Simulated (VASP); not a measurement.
Crystal: SrO.

```
Sr O
1.0
     4.27003    0.00000    0.00000
    -2.13501    3.69795    0.00000
     0.00000    0.00000    5.14446
Sr O
2 2
Cartesian
  0.0000 2.4653 1.2861
  2.1350 1.2327 3.8583
  2.1350 1.2327 1.2861
  0.0000 2.4653 3.8583
```

Program: VASP 6.6.1. Alike in all runs: task single point; no spin polarisation; cell as given; cutoff (eV) 520.

Order these runs on this cell by their pressure, lowest first.
A. level LDA; potentials or basis VASP PAW LDA potentials, release 64 (Sr_sv, O); k mesh 12 × 12 × 6; smearing gaussian 0.01 eV
B. level HSE06; potentials or basis VASP PAW PBE potentials, release 64 (Sr_sv, O); k mesh 6 × 6 × 4; smearing gaussian 0.01 eV; grid for exact exchange (PRECFOCK) Normal; share of exact exchange 0.25; screening parameter 0.2079 1/Å
C. level PBE; potentials or basis VASP PAW PBE potentials, release 64 (Sr_sv, O); k mesh 12 × 12 × 6; smearing fermi-dirac 0.02 eV

A (-3.7 GPa), B (0.1 GPa), C (1.7 GPa).

Caveats: the cell stands under tension (at least some runs); the PAW data sets were made with another functional, which shifts forces and pressure a little (at least some runs).

Wall times with 4 atoms in the input: PBE single point, 44 s on one MPI rank of Intel Xeon 6975P-C (Granite Rapids); LDA single point, 54 s on one MPI rank of Intel Xeon 6975P-C (Granite Rapids); HSE06 single point, 40 min on 4 MPI ranks of AMD EPYC 9R45 (Zen 5). Each time covers all that its run computed. The hosts were shared with other jobs, which can slow a run.
